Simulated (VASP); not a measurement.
# Nb (Fm-3m) in VASP: single point with LDA

Aim: the single point of Nb with LDA.

All numbers are computed with VASP 6.6.1; they aren't measurements. Logs are shortened: lines on timing, memory, paths and dates and some standing lists are left out, and cuts for length are marked.

**1. The cell of the first run**

It takes space group Fm-3m (No. 225, cubic). The conventional cell has a = 4.142 Å, b = 4.142 Å, c = 4.142 Å, α = 90.00°, β = 90.00°, γ = 90.00°. Nb (site symmetry m-3m) has 12 Nb at 2.93 Å within 3.9 Å.

This isn't the form of Nb at room conditions, which is bcc.

**2. Single point, LDA**

The input, INCAR:

```
SYSTEM = Nb
PREC     = Accurate       ! precision mode
ENCUT    = 500            ! plane-wave cutoff, eV
EDIFF    = 1E-6           ! SCF threshold, eV
ISMEAR   = -1             ! smearing method
SIGMA    = 0.15           ! smearing width, eV
LREAL    = .FALSE.        ! projectors in reciprocal space
LASPH    = .TRUE.         ! aspherical terms in the spheres
NELM     = 120            ! most SCF steps
ALGO     = Normal         ! electronic algorithm
ISIF     = 2              ! what is computed and relaxed
LWAVE    = .FALSE.        ! write WAVECAR
LCHARG   = .FALSE.        ! write CHGCAR
GGA      = CA             ! functional
NBANDS   = 12             ! bands
GGA_COMPAT= .FALSE.
```

The input, KPOINTS:

```
Automatic mesh
0
G
  16 16 16
  0 0 0
```

The input, POSCAR:

```
Nb
1.0
    0.0000000000      2.0708959808      2.0708959808
    2.0708959808      0.0000000000      2.0708959808
    2.0708959808      2.0708959808      0.0000000000
Nb
1
Direct
    0.0000000000      0.0000000000      0.0000000000
```

Potentials or basis: VASP PAW LDA potentials, release 64 (Nb_sv).

Launch:

```sh
> cat potpaw_LDA.64/Nb_sv/POTCAR > POTCAR
> mpirun -np 1 vasp_std > vasp.out
```

OUTCAR:

```text
SYSTEM = Nb
   PREC = Accurate
   ENCUT = 500
   EDIFF = 1E-6
   ISMEAR = -1
   LREAL = .FALSE.
   LASPH = .TRUE.
   NELM = 120
   ISIF = 2
   GGA = CA

 ion  position               nearest neighbor table
   1  0.000  0.000  0.000-

  LATTYP: Found a face centered cubic cell.
 ALAT       =     4.1417919616

  Lattice vectors:

 A1 = (   0.0000000000,   2.0708959808,   2.0708959808)
 A2 = (   2.0708959808,   0.0000000000,   2.0708959808)
 A3 = (   2.0708959808,   2.0708959808,   0.0000000000)

Analysis of symmetry for initial positions (statically):
=====================================================================
 Subroutine PRICEL returns:
 Original cell was already a primitive cell.

 Routine SETGRP: Setting up the symmetry group for a
 face centered cubic supercell.

 Subroutine GETGRP returns: Found 48 space group operations
 (whereof 48 operations were pure point group operations)
 out of a pool of 48 trial point group operations.

The static configuration has the point symmetry O_h .

Analysis of symmetry for dynamics (positions and initial velocities):
=====================================================================
 Subroutine PRICEL returns:
 Original cell was already a primitive cell.

 Routine SETGRP: Setting up the symmetry group for a
 face centered cubic supercell.

 Subroutine GETGRP returns: Found 48 space group operations
 (whereof 48 operations were pure point group operations)
 out of a pool of 48 trial point group operations.

The dynamic configuration has the point symmetry O_h .

 Subroutine INISYM returns: Found 48 space group operations
 (whereof 48 operations are pure point group operations),
 and found     1 'primitive' translations

----------------------------------------------------------------------------------------

                                     Primitive cell

  volume of cell :      17.7625

  direct lattice vectors                    reciprocal lattice vectors
     0.000000000  2.070895981  2.070895981    -0.241441388  0.241441388  0.241441388
     2.070895981  0.000000000  2.070895981     0.241441388 -0.241441388  0.241441388
     2.070895981  2.070895981  0.000000000     0.241441388  0.241441388 -0.241441388

  length of vectors
     2.928689182  2.928689182  2.928689182     0.418188751  0.418188751  0.418188751

  position of ions in fractional coordinates (direct lattice)
     0.000000000  0.000000000  0.000000000

  ion indices of the primitive-cell ions
   primitive index   ion index
                 1           1

----------------------------------------------------------------------------------------

 KPOINTS: Automatic mesh

Automatic generation of k-mesh.
 Grid dimensions read from file:
 generate k-points for:   16   16   16

 Generating k-lattice:

  Cartesian coordinates                     Fractional coordinates (reciprocal lattice)
    -0.015090087  0.015090087  0.015090087     0.062500000  0.000000000  0.000000000
     0.015090087 -0.015090087  0.015090087     0.000000000  0.062500000  0.000000000
     0.015090087  0.015090087 -0.015090087     0.000000000  0.000000000  0.062500000

  Length of vectors
     0.026136797  0.026136797  0.026136797

  Shift w.r.t. Gamma in fractional coordinates (k-lattice)
     0.000000000  0.000000000  0.000000000

 Subroutine IBZKPT returns following result:
 ===========================================

 Found    145 irreducible k-points:

 Following reciprocal coordinates:
            Coordinates               Weight
  0.000000  0.000000  0.000000      1.000000
  0.062500  0.000000  0.000000      8.000000
  0.125000  0.000000  0.000000      8.000000
  0.187500  0.000000  0.000000      8.000000
  0.250000  0.000000  0.000000      8.000000
  0.312500  0.000000  0.000000      8.000000
[... 16 lines left out ...]
 -0.125000  0.062500  0.000000     24.000000
 -0.062500  0.062500  0.000000     12.000000
 [... further k-points ...]
   k-points           NKPTS =    145   k-points in BZ     NKDIM =    145   number of bands    NBANDS=     12
   number of dos      NEDOS =    301   number of ions     NIONS =      1
   total plane-waves  NPLWV =  13824
   dimension x,y,z NGX =    24 NGY =   24 NGZ =   24
   dimension x,y,z NGXF=    48 NGYF=   48 NGZF=   48
   ions per type =               1
   NGX,Y,Z   is equivalent  to a cutoff of  13.62, 13.62, 13.62 a.u.
   NGXF,Y,Z  is equivalent  to a cutoff of  27.25, 27.25, 27.25 a.u.
 SYSTEM =  Nb
   PREC   = accura    normal or accurate (medium, high low for compatibility)
   ISTART =      0    job   : 0-new  1-cont  2-samecut
   ICHARG =      2    charge: 1-file 2-atom 10-const
   ISPIN  =      1    spin polarized calculation?
   LNONCOLLINEAR =      F non collinear calculations
   LSORBIT =      F    spin-orbit coupling
   LASPH  =      T    aspherical Exc in radial PAW
   ENCUT  =  500.0 eV  36.75 Ry    6.06 a.u.   5.34  5.34  5.34*2*pi/ulx,y,z
   NELM   =    120;   NELMIN=  2; NELMDL= -5     # of ELM steps
   EDIFF  = 0.1E-05   stopping-criterion for ELM
   LREAL  =      F    real-space projection
   EDIFFG = 0.1E-04   stopping-criterion for IOM
   NSW    =      0    number of steps for IOM
   IBRION =     -1    ionic relax: 0-MD 1-quasi-New 2-CG
   NFREE  =      0    steps in history (QN), initial steepest desc. (CG)
   ISIF   =      2    stress and relaxation
   ISYM   =      2    0-nonsym 1-usesym 2-fastsym
   POTIM  = 0.5000    time-step for ionic-motion
   TEBEG  =    0.0;   TEEND  =   0.0 temperature during run
   PSTRESS=    0.0 pullay stress
   NELECT =      13.0000    total number of electrons
   NUPDOWN=      -1.0000    fix difference up-down
   EMIN   =  10.00;   EMAX   =-10.00  energy-range for DOS
   EFERMI =   0.00;   METHOD = LEGACY
   ISMEAR =    -1;   SIGMA  =   0.15  broadening in eV -4-tet -1-fermi 0-gaus
   EFERMI_NEDOS =   21; number of points for ismear=-14 and -15
   IALGO  =     38    algorithm
   IMIX   =      4    mixing-type and parameters
     AMIX     =   0.40;   BMIX     =  1.00
     AMIX_MAG =   1.60;   BMIX_MAG =  1.00
  volume/ion in A,a.u.               =      17.76       119.87
  Fermi-wavevector in a.u.,A,eV,Ry     =   1.475325  2.787960 29.614216  2.176583
  Thomas-Fermi vector in A             =   2.589988
   LORBIT       =      0    0 simple, 1 ext, 2 COOP (PROOUT), +10 PAW based schemes
   GGA     = CA    functional components
   LHFCALC =     F    Hartree Fock is set to
   AEXX    =    0.0000 exact exchange contribution
   IVDW    =     0    specifies the selected vdW correction
   LEPSILON=     F    determine dielectric tensor
   LRPA    =     F    only Hartree local field effects (RPA)
 non-spin polarized calculation
  energy-cutoff  :      500.00
  volume of cell :       17.76
 maximum number of plane-waves:       464
 NGX is ok and might be reduce to    24

 number of electron      13.0000000 magnetization

 Free energy of the ion-electron system (eV)
  ---------------------------------------------------
  ext. energy  EPLUGINS =         0.00000000
  ---------------------------------------------------
  free energy    TOTEN  =       -10.94483265 eV

  energy without entropy =      -10.83526543  energy(sigma->0) =      -10.89004904

 E-fermi :  11.5607     XC(G=0): -12.7875

 val. band max:       11.5506872375   @ k =  -0.4375   0.2500   0.0000
 cond. band min:      11.5735485611   @ k =  -0.3125   0.4375   0.1250
 fundamental gap:      0.0228613237
 Fermi energy:        11.5607367117

 k-point     1 :       0.0000    0.0000    0.0000
  band No.  band energies     occupation
      1     -42.8587      2.00000
      2     -18.2885      2.00000
      3     -18.2885      2.00000
      4     -18.2885      2.00000
      5       5.2316      2.00000
      6      11.6056      0.85146
      7      11.6056      0.85146
      8      11.6056      0.85146
      9      14.3904      0.00000
     10      14.3904      0.00000
     11      23.4820      0.00000
     12      28.4391      0.00000

 k-point     2 :       0.0625    0.0000    0.0000
  band No.  band energies     occupation
      1     -42.8494      2.00000
      2     -18.3475      2.00000
      3     -18.2957      2.00000
      4     -18.2957      2.00000
      5       5.3877      2.00000
      6      11.4836      1.25149
      7      11.6781      0.62759
      8      11.6781      0.62759
      9      14.3230      0.00000
     10      14.3230      0.00000
     11      23.7991      0.00000
     12      27.8160      0.00000

 k-point     3 :       0.1250    0.0000    0.0000
  band No.  band energies     occupation
      1     -42.8230      2.00000
      2     -18.5135      2.00000
      3     -18.3160      2.00000
      4     -18.3160      2.00000
      5       5.8279      2.00000
      6      11.1867      1.84742
      7      11.8582      0.24192
      8      11.8582      0.24192
      9      14.1844      0.00000
     10      14.1844      0.00000
     11      24.6161      0.00000
     12      26.6789      0.00000
[... 286 lines left out ...]
 k-point    23 :      -0.1250    0.0625    0.0000
  band No.  band energies     occupation
      1     -42.8036      2.00000
      2     -18.6109      2.00000
      3     -18.3703      2.00000
      4     -18.3139      2.00000
      5       6.1511      2.00000
      6      10.9568      1.96493
      7      11.9931      0.10603
      8      11.9950      0.10478
      9      13.7946      0.00000
     10      14.4487      0.00000
     11      25.1779      0.00000
     12      26.3781      0.00000

 k-point    24 :      -0.0625    0.0625    0.0000
  band No.  band energies     occupation
      1     -42.8345      2.00000
      2     -18.4299      2.00000
      3     -18.3291      2.00000
      4     -18.2976      2.00000
      5       5.6396      2.00000
      6      11.2776      1.73688
      7      11.7795      0.37740
      8      11.8263      0.29105
      9      14.0672      0.00000
     10      14.3905      0.00000
     11      24.2970      0.00000
     12      27.2668      0.00000

 [... further k-points ...]

------------------------ aborting loop because EDIFF is reached ----------------------------------------

  FORCE on cell =-STRESS in cart. coord.  units (eV):
  Direction    XX          YY          ZZ          XY          YZ          ZX
  --------------------------------------------------------------------------------------
  -------------------------------------------------------------------------------------
  Total       -0.0199847     -0.0199847     -0.0199847      0.0000000      0.0000000      0.0000000
  in kB       -1.8026186     -1.8026186     -1.8026186      0.0000000      0.0000000      0.0000000
  external PRESSURE =      -1.8026186 kB  Pullay stress =       0.0000000 kB

 VOLUME and BASIS-vectors are now :
 -----------------------------------------------------------------------------
  energy-cutoff  :      500.00
  volume of cell :       17.76
      direct lattice vectors                 reciprocal lattice vectors
     0.000000000  2.070895981  2.070895981    -0.241441388  0.241441388  0.241441388
     2.070895981  0.000000000  2.070895981     0.241441388 -0.241441388  0.241441388
     2.070895981  2.070895981  0.000000000     0.241441388  0.241441388 -0.241441388

 POSITION                                       TOTAL-FORCE (eV/Angst)
 -----------------------------------------------------------------------------------
      0.00000      0.00000      0.00000         0.000000      0.000000      0.000000
 -----------------------------------------------------------------------------------
    total drift:                               -0.000000      0.000000      0.000000

  FREE ENERGIE OF THE ION-ELECTRON SYSTEM (eV)
  ---------------------------------------------------
  free  energy   TOTEN  =       -10.9448326494 eV

  energy  without entropy=      -10.8352654302  energy(sigma->0) =      -10.89004904
```

Wall time 17 s (1 thread of Intel Xeon 8481C, shared host); peak memory 0.15 GiB.

Results:

```
Free energy            : -10.9448 eV
Pressure               : -0.2 GPa
Band gap on the k mesh : zero (an odd number of electrons rules out a gap without spin polarisation)
```

Levels at points of the mesh, in eV from the Fermi level:
| k point | band 3 | band 4 | band 5 | band 6 | band 7 | band 8 | band 9 | band 10 |
| --- | --- | --- | --- | --- | --- | --- | --- | --- |
| (0.00, 0.00, 0.00) | -29.85 | -29.85 | -6.33 | 0.04 | 0.04 | 0.04 | 2.83 | 2.83 |
| (0.50, 0.00, 0.00) | -30.03 | -30.03 | -4.05 | -0.17 | -0.17 | 1.65 | 4.99 | 4.99 |
| (0.50, 0.50, 0.00) | -30.36 | -30.36 | -4.37 | -3.61 | 3.97 | 4.95 | 5.62 | 5.62 |

The gap in the log of VASP goes by the Fermi energy; the results here count the filled bands.